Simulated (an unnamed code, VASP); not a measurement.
Na2GeO2: VASP beside the unnamed code

```
Na Ge O
1.0
     0.00014   -0.00021   -4.59476
     0.00148    6.22003   -0.00011
     5.53915   -3.10881   -0.00057
Na Ge O
4 2 4
Cartesian
  1.8621 2.1660 -1.1490
  1.8630 4.0550 -3.4465
  3.6786 0.9449 -3.4465
  3.6777 -0.9441 -1.1490
  0.0016 5.5200 -1.1485
  0.0000 0.6998 -3.4461
  4.0680 1.3820 -1.1493
  1.4745 4.4911 -1.1491
  1.4728 1.7290 -3.4462
  4.0663 -1.3800 -3.4464
```

Change from the starting cell: cell x1, atoms moved at random (sigma 0.15 Å) and cell strained at random (1.5 %), then relaxed without symmetry.

Alike in both runs: functional PBE; k mesh 6 × 4 × 4; occupations gaussian, width 0.2 eV; no spin polarisation.

The unnamed code relaxed the structure, and its values are those at the end. VASP's run is a single point on that final structure, the one shown.

```csv
,VASP,unnamed code
version,VASP 6.6.1,unnamed code
potentials or method,"VASP PAW PBE potentials, release 64 (Na_pv, Ge_d, O)","scalar-relativistic, plane waves, PAW"
plane-wave cutoff (eV),520,420
valence electrons in the cell,80,88
```

VASP gave:

* gap on the k mesh at the Fermi level (eV): 0.12
* least direct gap on the mesh (eV): 0.27
* pressure (GPa): 0.0
* rms of the force components (eV/Å): 0.009

**Question.** Which values does the unnamed code return?

**Answer.** gap on the k mesh at the Fermi level (eV): 0.12; least direct gap on the mesh (eV): 0.27; pressure (GPa): 0.0; rms of the force components (eV/Å): 0.008.

VASP's potentials hold 80 valence electrons a cell and the unnamed code's 88, so a difference there can come from the potentials and not from the codes.

Cost of the runs:

|  | VASP | unnamed code |
| --- | --- | --- |
| wall time | not given | 112 s |
| run on | 1 core | 4 threads |
| processor | Intel Xeon Platinum 8488C (Sapphire Rapids) | Arm Neoverse V1 |
| launch command | `mpirun -np 1 vasp_std > vasp.out` | `dft run input.yaml --threads 4 --pin off --max-ram 8192MiB --backend cpu --events-out ev --progress --plain --runs-dir out` |

Each time is that of a single run on a host shared with other jobs, which can slow it. The unnamed code's time covers its whole relaxation, of 8 steps. The unnamed code was a development build.
